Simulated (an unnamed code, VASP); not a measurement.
Two plane-wave programs on Cu

INCAR

```
PREC = Accurate
ENCUT = 520
EDIFF = 1E-6
ISMEAR = 0
SIGMA = 0.15
LREAL = F
LASPH = T
NELM = 80
ALGO = Fast
ISIF = 2
LWAVE = F
LCHARG = F
GGA = PS
NBANDS = 18
```

KPOINTS

```
Automatic mesh
0
Gamma
  20 20 18
```

POSCAR

```
Cu
1.0
    1.3483111555     -4.3950078047      0.0000000000
    1.3483111555      4.3950078047      0.0000000000
    0.0000000000      0.0000000000      2.4675572805
Cu
2
Direct
    0.1338543804      0.8661456196      0.2500000000
    0.8661456196      0.1338543804      0.7500000000
```

Input for the unnamed code:

```yaml
crystal:
  lattice:
    - [1.3483111555, -4.3950078047, 0.0]
    - [1.3483111555, 4.3950078047, 0.0]
    - [0.0, 0.0, 2.4675572805]
  atoms:
    - { symbol: Cu, position: [0.1338543804, 0.8661456196, 0.25] }
    - { symbol: Cu, position: [0.8661456196, 0.1338543804, 0.75] }
basis:
  ecutwfc: 520.0
kpoints:
  mp_grid: { grid: [20, 20, 18] }
hamiltonian:
  xc: pbesol
  pseudopotentials: { kind: paw, paw: { folder: soft_1 } }
scf:
  occupations: { method: gaussian, width: 0.15 }
output:
  forces: true
  stress: true
  eigenvalues: true
```

Change from the starting cell: normal strain along x +0.1100, normal strain along y +0.1100.

Alike in both runs: task single point; functional PBEsol; k mesh 20 × 20 × 18; occupations gaussian, width 0.15 eV; no spin polarisation.

|  | VASP | unnamed code |
| --- | --- | --- |
| version | VASP 6.6.1 | unnamed code |
| potentials or method | VASP PAW PBE potentials, release 64 (Cu) | scalar-relativistic, plane waves, PAW |
| plane-wave cutoff (eV) | 520 | 520 |
| valence electrons in the cell | 22 | 38 |

The unnamed code gave:

* gap on the k mesh at the Fermi level (eV): none
* pressure (GPa): -17.3
* traceless stress, the component that is largest in VASP (GPa): 7.37
* rms of the force components (eV/Å): 0.112

Problem. Which values does VASP return?

Solution. gap on the k mesh at the Fermi level (eV): none; pressure (GPa): -16.8; traceless stress, the component that is largest in VASP (GPa): 7.42; rms of the force components (eV/Å): 0.110.

VASP's potentials were made for PBE, not for PBEsol, and the unnamed code warns of the same on its side. Atom by atom the forces differ by 0.002 eV/Å (rms over components). A gap of «none» marks a metal or a gap that the smearing closes. With one functional, cell and mesh, what is left measures potentials, basis and numerics. VASP's potentials hold 22 valence electrons a cell and the unnamed code's 38, so a difference there can come from the potentials and not from the codes.

Time and hardware:

- unnamed code: 51 s of wall time on 2 threads of an Arm Neoverse N1, started by `dft run input.yaml --threads 2 --pin off --max-ram 4096MiB --backend cpu --events-out ev --progress --plain --runs-dir out`.

Each time is that of a single run on a host shared with other jobs, which can slow it. A time includes anything else that the run computed. The unnamed code was a development build.
